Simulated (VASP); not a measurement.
## PrMo2: single point with PBE

The system is PrMo2.

```
Pr Mo
1.0
     3.01891    0.00000    0.00000
     0.00000    3.01891    0.00000
     0.00000    0.00000    7.32087
Pr Mo
1 2
Cartesian
  0.0000 0.0000 0.0000
  1.5095 1.5095 4.7533
  1.5095 1.5095 2.5676
```

The cell was generated, and may not be a known phase.

```json
{"Program": "VASP 6.6.1", "Task": "single point", "Functional": "PBE", "Potentials or basis": "VASP PAW PBE potentials, release 64 (Pr_3, Mo_sv), 4f in core", "Cutoff": "500 eV", "k mesh": "6 × 6 × 4", "Occupations": "gaussian, width 0.1 eV", "Spin": "no spin polarisation"}
```

```json
{
  "Pressure": "0.5 GPa",
  "Largest force": "0.280 eV/Å",
  "Band gap on the k mesh": "zero (an odd number of electrons rules out a gap without spin polarisation)"
}
```

Forces on the atoms (eV/Å):
```
Pr   0.000  0.000  0.000
Mo   0.000  0.000  0.280
Mo   0.000  0.000 -0.280
```

Stress tensor (GPa, compression positive):
```
0.02 0.00 0.00
0.00 0.02 0.00
0.00 0.00 1.59
```

Levels at points of the mesh, in eV from the Fermi level:
| k point | band 16 | band 17 | band 18 | band 19 | band 20 | band 21 | band 22 | band 23 | band 24 | band 25 |
| --- | --- | --- | --- | --- | --- | --- | --- | --- | --- | --- |
| (0.00, 0.00, 0.00) | -2.19 | -1.38 | -1.01 | -0.73 | -0.73 | -0.33 | 1.39 | 1.86 | 1.91 | 2.50 |
| (0.50, 0.00, 0.00) | -1.86 | -0.66 | -0.56 | -0.19 | 0.19 | 0.28 | 0.31 | 1.11 | 3.34 | 3.82 |
| (0.50, 0.50, 0.00) | -2.82 | -1.44 | -1.37 | -1.37 | -0.26 | 3.16 | 3.16 | 3.80 | 4.16 | 4.16 |
| (0.00, 0.00, 0.50) | -2.09 | -2.05 | -1.92 | -0.86 | -0.86 | -0.58 | 1.92 | 1.99 | 2.67 | 3.13 |
| (0.50, 0.00, 0.50) | -1.50 | -1.06 | -0.48 | 0.11 | 0.34 | 0.84 | 1.03 | 1.23 | 1.92 | 2.51 |
| (0.50, 0.50, 0.50) | -3.13 | -1.93 | -1.62 | 0.65 | 0.65 | 0.99 | 0.99 | 3.16 | 3.80 | 5.13 |

It took 55 s on 1 thread of AMD EPYC 7R43 64-Core Processor (Zen 3) (shared host), peak memory 0.17 GiB.

Caveat: spin-orbit coupling is left out, which moves the levels of the heavy elements; the 4f electrons are frozen in the core, so they carry no moment and show no levels. Spin polarisation is off, so any magnetic state and its effect on volume and gap are missing.
